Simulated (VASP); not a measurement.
Wanted: the native input for a VASP 6.6.1 run.

| Property | Result |
| --- | --- |
| Task | single point |
| Functional | PBEsol |
| Potentials or basis | VASP PAW PBE potentials, release 64 (Al) |
| Cutoff | 400 eV |
| k mesh | 15 × 15 × 1 |
| Occupations | methfessel-paxton, width 0.1 eV |
| Spin | no spin polarisation |
| Dipole correction | yes |
| Further INCAR settings | ALGO = Normal; EDIFF = 1e-06; NBANDS = 14; NELMDL = -8 |

The structure of Al lies in POSCAR:

```
Al
1.0
    2.9725983192      0.0000000288      0.0000000000
   -1.4862991846      2.5743456453      0.0000000000
    0.0000000000      0.0000000000     27.7602316547
Al
4
Direct
    0.3333333333      0.6666666667      0.5334162291
    1.0000000000      0.0000000000      0.6137220378
    0.6666666667      0.3333333333      0.6951023361
    0.3333333333      0.6666666667      0.7773209593
```

One way to write it, as run:

INCAR

```
  ALGO = Normal
  DIPOL = 0.5 0.5 0.655
  EDIFF = 1E-6
  ENCUT = 400
  GGA = PS
  GGA_COMPAT = F
  IDIPOL = 3
  ISIF = 2
  ISMEAR = 1
  LASPH = T
  LCHARG = F
  LDIPOL = T
  LREAL = F
  LWAVE = F
  NBANDS = 14
  NELM = 120
  NELMDL = -8
  PREC = Accurate
  SIGMA = 0.1
```

KPOINTS

```
k-points
0
Gamma
  15 15 1
```

Potentials or basis: VASP PAW PBE potentials, release 64 (Al).

The run is started by

```console
$ cat potpaw_PBE.64/Al/POTCAR > POTCAR
$ mpirun -np 1 vasp_std > vasp.out
```

Results of the run:

| Quantity | Value |
| --- | --- |
| Largest force | 0.172 eV/Å |
| Band gap on the k mesh | zero (bands 6 and 7 overlap by 1.94 eV) |

Caveat: the PAW data sets were made with another functional, which shifts forces and pressure a little.

Wall time 91 s on 1 thread of Intel Xeon 8481C, with other jobs on the host, peak memory 0.27 GiB.
